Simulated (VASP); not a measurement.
# TePb (Fm-3m) in VASP: a series of runs

TePb is run at these levels: r2SCAN, PBE, HSE06; tasks: relaxation of cell and atoms, single point.

Program: VASP 6.6.1. These are calculated values, not measurements. Logs are shortened: lines on timing, memory, paths and dates and some standing lists are left out, and cuts for length are marked.

### Step 1. The cell of the first run

The structure is cubic, space group Fm-3m (No. 225). The conventional cell has a = 6.569 Å, b = 6.569 Å, c = 6.569 Å, α = 90.00°, β = 90.00°, γ = 90.00°. Within 4.3 Å of Pb (site symmetry m-3m) lie 6 Te at 3.28 Å. Te (site symmetry m-3m) has 6 Pb at 3.28 Å within 4.3 Å.

### Step 2. Relaxation of cell and atoms, r2SCAN

POSCAR

```
TePb
1.0
    0.0000000000      3.2846542175      3.2846542175
    3.2846542175      0.0000000000      3.2846542175
    3.2846542175      3.2846542175      0.0000000000
Pb Te
1 1
Direct
    0.0000000000      0.0000000000      0.0000000000
    0.5000000000      0.5000000000      0.5000000000
```

INCAR.step1

```
SYSTEM = TePb
PREC = Accurate
ENCUT = 600
ISMEAR = -1
SIGMA = 0.02
LREAL = .FALSE.
LASPH = .TRUE.
NELM = 100
GGA = PE
ALGO = Normal
EDIFF = 1E-4
LWAVE = .TRUE.
LCHARG = .FALSE.
```

INCAR.step2

```
SYSTEM = TePb
PREC = Accurate
ENCUT = 600
EDIFF = 1E-6
ISMEAR = -1
SIGMA = 0.02
LREAL = .FALSE.
LASPH = .TRUE.
NELM = 100
ALGO = Normal
ISIF = 3
LWAVE = .FALSE.
LCHARG = .FALSE.
METAGGA = R2SCAN
LMIXTAU = .TRUE.
IBRION = 2
NSW = 80
EDIFFG = -0.005
ISTART = 1
```

KPOINTS

```
Automatic mesh
0
G
  6 6 6
  0 0 0
```

Potentials or basis: VASP PAW PBE potentials, release 64 (Pb_d, Te).

Run with:

```console
$ cat potpaw_PBE.64/Pb_d/POTCAR potpaw_PBE.64/Te/POTCAR > POTCAR
$ cp INCAR.step1 INCAR
$ mpirun -np 1 vasp_std > vasp.out
$ cp INCAR.step2 INCAR
$ mpirun -np 1 vasp_std > vasp.out
```

OUTCAR:

```text
SYSTEM = TePb
   PREC = Accurate
   ENCUT = 600
   EDIFF = 1E-6
   ISMEAR = -1
   LREAL = .FALSE.
   LASPH = .TRUE.
   NELM = 100
   ISIF = 3
   METAGGA = R2SCAN
   IBRION = 2
   NSW = 80
   EDIFFG = -0.005
   ISTART = 1

 ion  position               nearest neighbor table
   1  0.000  0.000  0.000-   2 3.28   2 3.28   2 3.28   2 3.28   2 3.28   2 3.28
   2  0.500  0.500  0.500-   1 3.28   1 3.28   1 3.28   1 3.28   1 3.28   1 3.28

  LATTYP: Found a face centered cubic cell.
 ALAT       =     6.5693084350

  Lattice vectors:

 A1 = (   0.0000000000,   3.2846542175,   3.2846542175)
 A2 = (   3.2846542175,   0.0000000000,   3.2846542175)
 A3 = (   3.2846542175,   3.2846542175,   0.0000000000)

Analysis of symmetry for initial positions (statically):
=====================================================================
 Subroutine PRICEL returns:
 Original cell was already a primitive cell.

 Routine SETGRP: Setting up the symmetry group for a
 face centered cubic supercell.

 Subroutine GETGRP returns: Found 48 space group operations
 (whereof 48 operations were pure point group operations)
 out of a pool of 48 trial point group operations.

The static configuration has the point symmetry O_h .

Analysis of symmetry for dynamics (positions and initial velocities):
=====================================================================
 Subroutine PRICEL returns:
 Original cell was already a primitive cell.

 Routine SETGRP: Setting up the symmetry group for a
 face centered cubic supercell.

 Subroutine GETGRP returns: Found 48 space group operations
 (whereof 48 operations were pure point group operations)
 out of a pool of 48 trial point group operations.

The dynamic configuration has the point symmetry O_h .

 Subroutine INISYM returns: Found 48 space group operations
 (whereof 48 operations are pure point group operations),
 and found     1 'primitive' translations

----------------------------------------------------------------------------------------

                                     Primitive cell

  volume of cell :      70.8760

  direct lattice vectors                    reciprocal lattice vectors
     0.000000000  3.284654217  3.284654217    -0.152223025  0.152223025  0.152223025
     3.284654217  0.000000000  3.284654217     0.152223025 -0.152223025  0.152223025
     3.284654217  3.284654217  0.000000000     0.152223025  0.152223025 -0.152223025

  length of vectors
     4.645202542  4.645202542  4.645202542     0.263658013  0.263658013  0.263658013

  position of ions in fractional coordinates (direct lattice)
     0.000000000  0.000000000  0.000000000
     0.500000000  0.500000000  0.500000000

  ion indices of the primitive-cell ions
   primitive index   ion index
                 1           1
                 2           2

----------------------------------------------------------------------------------------

 KPOINTS: Automatic mesh

Automatic generation of k-mesh.
 Grid dimensions read from file:
 generate k-points for:    6    6    6

 Generating k-lattice:

  Cartesian coordinates                     Fractional coordinates (reciprocal lattice)
    -0.025370504  0.025370504  0.025370504     0.166666667  0.000000000  0.000000000
     0.025370504 -0.025370504  0.025370504     0.000000000  0.166666667  0.000000000
     0.025370504  0.025370504 -0.025370504     0.000000000  0.000000000  0.166666667

  Length of vectors
     0.043943002  0.043943002  0.043943002

  Shift w.r.t. Gamma in fractional coordinates (k-lattice)
     0.000000000  0.000000000  0.000000000

 Subroutine IBZKPT returns following result:
 ===========================================

 Found     16 irreducible k-points:

 Following reciprocal coordinates:
            Coordinates               Weight
  0.000000  0.000000  0.000000      1.000000
  0.166667  0.000000  0.000000      8.000000
  0.333333  0.000000  0.000000      8.000000
  0.500000  0.000000  0.000000      4.000000
  0.166667  0.166667  0.000000      6.000000
  0.333333  0.166667  0.000000     24.000000
[... 8 lines left out ...]
 -0.333333  0.333333  0.166667     24.000000
 -0.333333  0.500000  0.166667     12.000000
   k-points           NKPTS =     16   k-points in BZ     NKDIM =     16   number of bands    NBANDS=     14
   number of dos      NEDOS =    301   number of ions     NIONS =      2
   total plane-waves  NPLWV =  64000
   dimension x,y,z NGX =    40 NGY =   40 NGZ =   40
   dimension x,y,z NGXF=    80 NGYF=   80 NGZF=   80
   ions per type =               1   1
   NGX,Y,Z   is equivalent  to a cutoff of  14.32, 14.32, 14.32 a.u.
   NGXF,Y,Z  is equivalent  to a cutoff of  28.63, 28.63, 28.63 a.u.
 SYSTEM =  TePb
   PREC   = accura    normal or accurate (medium, high low for compatibility)
   ISTART =      1    job   : 0-new  1-cont  2-samecut
   ICHARG =      0    charge: 1-file 2-atom 10-const
   ISPIN  =      1    spin polarized calculation?
   LNONCOLLINEAR =      F non collinear calculations
   LSORBIT =      F    spin-orbit coupling
   LASPH  =      T    aspherical Exc in radial PAW
   ENCUT  =  600.0 eV  44.10 Ry    6.64 a.u.   9.28  9.28  9.28*2*pi/ulx,y,z
   NELM   =    100;   NELMIN=  2; NELMDL=  0     # of ELM steps
   EDIFF  = 0.1E-05   stopping-criterion for ELM
   LREAL  =      F    real-space projection
   EDIFFG = -.5E-02   stopping-criterion for IOM
   NSW    =     80    number of steps for IOM
   IBRION =      2    ionic relax: 0-MD 1-quasi-New 2-CG
   NFREE  =      1    steps in history (QN), initial steepest desc. (CG)
   ISIF   =      3    stress and relaxation
   ISYM   =      2    0-nonsym 1-usesym 2-fastsym
   POTIM  = 0.5000    time-step for ionic-motion
   TEBEG  =    0.0;   TEEND  =   0.0 temperature during run
   PSTRESS=    0.0 pullay stress
   NELECT =      20.0000    total number of electrons
   NUPDOWN=      -1.0000    fix difference up-down
   EMIN   =  10.00;   EMAX   =-10.00  energy-range for DOS
   EFERMI =   0.00;   METHOD = LEGACY
   ISMEAR =    -1;   SIGMA  =   0.02  broadening in eV -4-tet -1-fermi 0-gaus
   EFERMI_NEDOS =   21; number of points for ismear=-14 and -15
   IALGO  =     38    algorithm
   IMIX   =      4    mixing-type and parameters
     AMIX     =   0.40;   BMIX     =  1.00
     AMIX_MAG =   1.60;   BMIX_MAG =  1.00
  volume/ion in A,a.u.               =      35.44       239.15
  Fermi-wavevector in a.u.,A,eV,Ry     =   1.073788  2.029165 15.687796  1.153020
  Thomas-Fermi vector in A             =   2.209597
   LORBIT       =      0    0 simple, 1 ext, 2 COOP (PROOUT), +10 PAW based schemes
   METAGGA = R2SCAN    functional components
   LHFCALC =     F    Hartree Fock is set to
   AEXX    =    0.0000 exact exchange contribution
   IVDW    =     0    specifies the selected vdW correction
   LEPSILON=     F    determine dielectric tensor
   LRPA    =     F    only Hartree local field effects (RPA)
 conjugate gradient relaxation of ions
 non-spin polarized calculation
  energy-cutoff  :      600.00
  volume of cell :       70.88
 maximum number of plane-waves:      2421
 NGX is ok and might be reduce to    40

--------------------------------------- Ionic step        1  -------------------------------------------

 number of electron      20.0000002 magnetization

 Free energy of the ion-electron system (eV)
  ---------------------------------------------------
  ext. energy  EPLUGINS =         0.00000000
  ---------------------------------------------------
  free energy    TOTEN  =       -82.70494944 eV

  energy without entropy =      -82.70494944  energy(sigma->0) =      -82.70494944

------------------------ aborting loop because EDIFF is reached ----------------------------------------

  FORCE on cell =-STRESS in cart. coord.  units (eV):
  Direction    XX          YY          ZZ          XY          YZ          ZX
  --------------------------------------------------------------------------------------
  -------------------------------------------------------------------------------------
  Total       -0.2742549     -0.2742549     -0.2742549     -0.0000000     -0.0000000      0.0000000
  in kB       -6.1996334     -6.1996334     -6.1996334     -0.0000000     -0.0000000      0.0000000
  external PRESSURE =      -6.1996334 kB  Pullay stress =       0.0000000 kB

 VOLUME and BASIS-vectors are now :
 -----------------------------------------------------------------------------
  energy-cutoff  :      600.00
  volume of cell :       70.88
      direct lattice vectors                 reciprocal lattice vectors
     0.000000000  3.284654217  3.284654217    -0.152223025  0.152223025  0.152223025
     3.284654217  0.000000000  3.284654217     0.152223025 -0.152223025  0.152223025
     3.284654217  3.284654217  0.000000000     0.152223025  0.152223025 -0.152223025
[... 37 lines left out ...]
 POSITION                                       TOTAL-FORCE (eV/Angst)
 -----------------------------------------------------------------------------------
      0.00000      0.00000      0.00000         0.000000      0.000000      0.000000
      3.26292      3.26292      3.26292        -0.000000     -0.000000     -0.000000
 -----------------------------------------------------------------------------------
    total drift:                                0.000000     -0.000000     -0.000000

  FREE ENERGIE OF THE ION-ELECTRON SYSTEM (eV)
  ---------------------------------------------------
  free  energy   TOTEN  =       -82.7068188485 eV

  energy  without entropy=      -82.7068188485  energy(sigma->0) =      -82.70681885

--------------------------------------- Ionic step        3  -------------------------------------------

 number of electron      20.0000001 magnetization

 Free energy of the ion-electron system (eV)
  ---------------------------------------------------
  ext. energy  EPLUGINS =         0.00000000
  ---------------------------------------------------
  free energy    TOTEN  =       -82.70703358 eV

  energy without entropy =      -82.70703358  energy(sigma->0) =      -82.70703358

 E-fermi :   5.4584     XC(G=0):  -9.6511

 val. band max:        5.0624017725   @ k =   0.5000   0.0000   0.0000
 cond. band min:       6.1566098006   @ k =   0.5000   0.0000   0.0000
 fundamental gap:      1.0942080281
 Fermi energy:         5.4583659397

 k-point     1 :       0.0000    0.0000    0.0000
  band No.  band energies     occupation
      1     -12.2529      2.00000
      2     -12.2529      2.00000
      3     -12.2438      2.00000
      4     -12.2438      2.00000
      5     -12.2438      2.00000
      6      -7.1549      2.00000
      7      -0.6577      2.00000
      8       3.7116      2.00000
      9       3.7116      2.00000
     10       3.7116      2.00000
     11       9.3795      0.00000
     12       9.3795      0.00000
     13       9.3795      0.00000
     14      11.3310      0.00000

 k-point     2 :       0.1667    0.0000    0.0000
  band No.  band energies     occupation
      1     -12.2560      2.00000
      2     -12.2560      2.00000
      3     -12.2432      2.00000
      4     -12.2404      2.00000
      5     -12.2404      2.00000
      6      -6.9183      2.00000
      7      -1.3890      2.00000
      8       3.7860      2.00000
      9       3.7860      2.00000
     10       4.1168      2.00000
[... 262 lines left out ...]
 POSITION                                       TOTAL-FORCE (eV/Angst)
 -----------------------------------------------------------------------------------
      0.00000      0.00000      0.00000         0.000000      0.000000      0.000000
      3.26819      3.26819      3.26819         0.000000      0.000000     -0.000000
 -----------------------------------------------------------------------------------
    total drift:                                0.000000     -0.000000     -0.000000

  FREE ENERGIE OF THE ION-ELECTRON SYSTEM (eV)
  ---------------------------------------------------
  free  energy   TOTEN  =       -82.7070335806 eV

  energy  without entropy=      -82.7070335805  energy(sigma->0) =      -82.70703358

 reached required accuracy - stopping structural energy minimisation
```

Run time: 2.4 min. Hardware: 1 thread of Intel Xeon Platinum 8488C (Sapphire Rapids), shared host; peak memory 0.27 GiB.

What came out:

```yaml
Free_energy: -82.7070 eV
Relaxed_volume: 34.91 Å³/atom
Relaxed_cell: a = 4.622 Å, b = 4.622 Å, c = 4.622 Å, α = 60.00°, β = 60.00°, γ = 60.00°
Space_group_after_relaxing_to_0.1_Å: Fm-3m (No. 225)
Energy_gained_by_relaxing: 1.0 meV/atom
Ionic_steps: 3
Pressure_after_relaxing: 0.0 GPa
Band_gap_on_the_k_mesh: 1.09 eV
```

Step by step:
```tsv
step	energy change (eV)	largest force (eV/Å)	pressure (GPa)	volume (Å³)
1	0.0000	0.0000	-0.62	70.88
2	-0.0019	0.0000	0.21	69.48
3	-0.0021	0.0000	0.00	69.82
```

Final structure:
```cif
data_structure
_symmetry_space_group_name_H-M 'P 1'
_symmetry_Int_Tables_number 1
_cell_length_a 4.6219
_cell_length_b 4.6219
_cell_length_c 4.6219
_cell_angle_alpha 60.000
_cell_angle_beta 60.000
_cell_angle_gamma 60.000
_cell_volume 69.82
loop_
_atom_site_label
_atom_site_type_symbol
_atom_site_fract_x
_atom_site_fract_y
_atom_site_fract_z
_atom_site_occupancy
Pb1 Pb 0.00000 0.00000 0.00000 1
Te1 Te 0.50000 0.50000 0.50000 1
```

Caveat: the structure was generated, so it needn't be the stable form of TePb; the PAW data sets were made with another functional, which shifts forces and pressure a little; spin-orbit coupling is left out, which moves the levels of the heavy elements. A k mesh can miss the band edges.

### Step 3. Single point, PBE, non-collinear spin, zero start, spin-orbit coupling

This run uses another cell than the first one, of 34.90 Å³/atom.

INCAR

```
PREC = Accurate
ENCUT = 520
EDIFF = 1E-6
ISMEAR = -1
SIGMA = 0.02
LREAL = False
LASPH = True
NELM = 150
ALGO = Normal
ISIF = 2
LWAVE = False
LCHARG = True
MAGMOM = 0 0 0 0 0 0
LORBIT = 11
LSORBIT = True
GGA_COMPAT = False
LORBMOM = True
GGA = PE
LVHAR = True
NBANDS = 32
```

KPOINTS

```
Automatic mesh
0
Gamma
  8 8 8
```

POSCAR

```
TePb
1.0
    0.0000000000      3.2678368411      3.2678368411
    3.2678368411      0.0000000000      3.2678368411
    3.2678368411      3.2678368411      0.0000000000
Pb Te
1 1
Direct
    0.0000000000      0.0000000000      0.0000000000
    0.5000000000      0.5000000000      0.5000000000
```

Potentials or basis: VASP PAW PBE potentials, release 64 (Pb_d, Te).

Run with:

```console
$ cat potpaw_PBE.64/Pb_d/POTCAR potpaw_PBE.64/Te/POTCAR > POTCAR
$ mpirun -np 1 vasp_ncl > vasp.out
```

Wall time 91 s (1 thread of Intel Xeon Platinum 8488C (Sapphire Rapids), shared host); peak memory 0.43 GiB.

It converged, with:

```yaml
Free_energy: -8.0508 eV
Pressure: 0.5 GPa
Net_moment: 0.00 μB per cell
Valence_electrons_inside_the_program's_atomic_spheres: Pb 11.87; Te 3.38
```

Moments on the atoms (μB; x, y, z):
```
Pb  0.00 0.00 0.00
Te  0.00 0.00 0.00
```

Caveat: the structure was generated, so it needn't be the stable form of TePb.

### Step 4. Single point, HSE06

This run uses another cell than the first one, of 34.62 Å³/atom.

POSCAR

```
TePb
1.0
    0.0000000000      3.2593217506      3.2593217506
    3.2593217506      0.0000000000      3.2593217506
    3.2593217506      3.2593217506      0.0000000000
Pb Te
1 1
Direct
    0.0000000000      0.0000000000      0.0000000000
    0.5000000000      0.5000000000      0.5000000000
```

INCAR.step1

```
PREC = Accurate
ENCUT = 520
EDIFF = 1E-5
ISMEAR = -1
SIGMA = 0.02
LREAL = False
LASPH = True
NELM = 80
ALGO = Normal
ISIF = 2
LWAVE = True
LCHARG = False
NBANDS = 17
GGA = PE
```

INCAR.step2

```
PREC = Accurate
ENCUT = 520
EDIFF = 1E-7
ISMEAR = -1
SIGMA = 0.02
LREAL = False
LASPH = True
NELM = 80
ALGO = Normal
ISIF = 2
LWAVE = False
LCHARG = False
GGA = PE
LHFCALC = True
HFSCREEN = 0.2079
PRECFOCK = Normal
NBANDS = 17
ISTART = 1
```

KPOINTS

```
regular mesh
0
Gamma
  4 4 4
```

Run with:

```console
$ cat potpaw_PBE.64/Pb_d/POTCAR potpaw_PBE.64/Te/POTCAR > POTCAR
$ cp INCAR.step1 INCAR
$ mpirun -np 1 vasp_std > vasp.out
$ cp INCAR.step2 INCAR
$ mpirun -np 1 vasp_std > vasp.out
```

Wall time 10 min (1 thread of Intel Xeon Platinum 8488C (Sapphire Rapids), shared host); peak memory 0.32 GiB.

Results (log left out):

* Free energy: -8.9691 eV
* Pressure: -0.2 GPa
* Band gap on the k mesh: 1.15 eV

Levels at points of the mesh, in eV from the valence-band top:
```csv
k point,band 7,band 8,band 9,band 10,band 11,band 12,band 13,band 14
"(0.00, 0.00, 0.00)",-5.99,-1.47,-1.47,-1.47,4.74,4.74,4.74,6.44
"(0.50, 0.00, 0.00)",-9.24,-1.01,-1.01,0.00,1.15,1.73,1.73,9.12
"(0.50, 0.50, 0.00)",-7.80,-4.84,-3.01,-3.01,3.83,6.18,6.18,7.45
```

Caveat: the structure was generated, so it needn't be the stable form of TePb; the PAW data sets were made with another functional, which shifts forces and pressure a little; spin-orbit coupling is left out, which moves the levels of the heavy elements. A k mesh can miss the band edges.

### Step 5. Summary

| task | level | spin | cell | k mesh | cutoff (eV) | grid for exact exchange (PRECFOCK) | share of exact exchange | screening parameter | gap on the mesh (eV) | pressure (GPa) |
| --- | --- | --- | --- | --- | --- | --- | --- | --- | --- | --- |
| relaxation of cell and atoms | r2SCAN | off | relaxed from a = 4.645 Å, angles 60.0°, 2 atoms | 6 × 6 × 6 | 600 | - | - | - | 1.09 | 0.0 |
| single point | PBE | non-collinear, zero start, SOC | a = 4.621 Å, angles 60.0°, 2 atoms | 8 × 8 × 8 | 520 | - | - | - | - | 0.5 |
| single point | HSE06 | off | a = 4.609 Å, angles 60.0°, 2 atoms | 4 × 4 × 4 | 520 | Normal | 0.25 | 0.2079 1/Å | 1.15 | -0.2 |

Alike in all rows: potentials or basis VASP PAW PBE potentials, release 64 (Pb_d, Te); smearing fermi-dirac 0.02 eV.

Caveats: the structure was generated, so it needn't be the stable form of TePb; the PAW data sets were made with another functional, which shifts forces and pressure a little (at least some runs); spin-orbit coupling is left out, which moves the levels of the heavy elements (at least some runs).

Total energies depend on the potentials used, so only differences within one code and one set of settings carry meaning.
